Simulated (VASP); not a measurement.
WC4:

```
W C
1.0
     4.12263    0.00000    0.00000
     0.00000    4.12263    0.00000
     0.00000    0.00000    4.12263
W C
1 4
Direct
  0.50000 0.50000 0.50000
  0.00000 0.00000 0.00000
  0.50000 0.50000 0.00000
  0.50000 0.00000 0.50000
  0.00000 0.50000 0.50000
```

The cell was generated, and may not be a known phase.

```yaml
Program: VASP 6.6.1
Task: relaxation of cell and atoms
Functional: PBE
Potentials_or_basis: VASP PAW PBE potentials, release 64 (W_sv, C)
Cutoff: 600 eV
k_mesh: 4 × 4 × 4
Occupations: gaussian, width 0.2 eV
Spin: no spin polarisation
```

At the start: pressure -3.6 GPa; volume 14.01 Å³/atom.

Q: Where does the relaxation end?

A: Over 3 steps the energy falls by 3.7 meV/atom and the volume is 13.69 Å³/atom (-2.3 %); space group Pm-3m (No. 221, to 0.1 Å) before and after.

The path:
```csv
step,energy change (eV),largest force (eV/Å),pressure (GPa),volume (Å³)
1,0.0000,0.0000,-3.57,70.07
2,-0.0026,0.0000,3.54,66.95
3,-0.0187,0.0000,-0.01,68.43
```

Final structure:
```
W C
1.0
     4.09020    0.00000    0.00000
     0.00000    4.09020    0.00000
     0.00000    0.00000    4.09020
W C
1 4
Direct
  0.50000 0.50000 0.50000
  0.00000 0.00000 0.00000
  0.50000 0.50000 0.00000
  0.50000 0.00000 0.50000
  0.00000 0.50000 0.50000
```

Caveat: the k points lie up to 0.38 Å⁻¹ apart in the final cell, too coarse for converged energies and pressures of a metal.

Time and hardware: the PBE cell relaxation behind this (5 atoms in its input) took 70 s of wall time on one MPI rank of Intel Xeon 8481C. Launch command: `mpirun -np 1 vasp_std > vasp.out`. The host was shared with other jobs, which can slow a run.
